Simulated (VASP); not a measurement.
Wanted: the native input for a VASP 6.6.1 run.

```yaml
Task: single point
Functional: PBEsol
Potentials_or_basis: VASP PAW PBE potentials, release 64 (Th, Te)
Cutoff: 520 eV
k_mesh: 4 × 4 × 4
Occupations: gaussian, width 0.05 eV
Spin: no spin polarisation
Dipole_correction: no
Further_INCAR_settings: ALGO = Normal; EDIFF = 1e-07; NBANDS = 22
```

The structure of Th2Te lies in POSCAR:

```
Th2Te
1.0
    0.0000000000      3.6887410358      3.6887410358
    3.6887410358      0.0000000000      3.6887410358
    3.6887410358      3.6887410358      0.0000000000
Th Te
2 1
Direct
    0.2500000000      0.2500000000      0.2500000000
    0.7500000000      0.7500000000      0.7500000000
    0.0000000000      0.0000000000      0.0000000000
```

These files were run (other wordings do the same):

INCAR

```
SYSTEM = Th2Te
PREC = Accurate
ENCUT = 520
EDIFF = 1E-7
ISMEAR = 0
SIGMA = 0.05
LREAL = .False.
LASPH = .True.
NELM = 100
ALGO = Normal
ISIF = 2
LWAVE = .False.
LCHARG = .False.
GGA = PS
NBANDS = 22
```

KPOINTS

```
Automatic mesh
0
Gamma
  4 4 4
  0 0 0
```

Potentials or basis: VASP PAW PBE potentials, release 64 (Th, Te).

Run with:

```sh
$ cat potpaw_PBE.64/Th/POTCAR potpaw_PBE.64/Te/POTCAR > POTCAR
$ mpirun -np 1 vasp_std > vasp.out
```

It gave:

The pressure is -1.1 GPa and the band gap on the k mesh is zero (bands 15 and 16 overlap by 0.03 eV).

Caveat: the k points lie up to 0.37 Å⁻¹ apart; the PAW data sets were made with another functional, which shifts forces and pressure a little; spin-orbit coupling is left out, which moves the levels of the heavy elements.

Wall time 17 s on 1 thread of Intel(R) Xeon(R) 6975P-C (Granite Rapids) (shared host), peak memory 0.24 GiB.
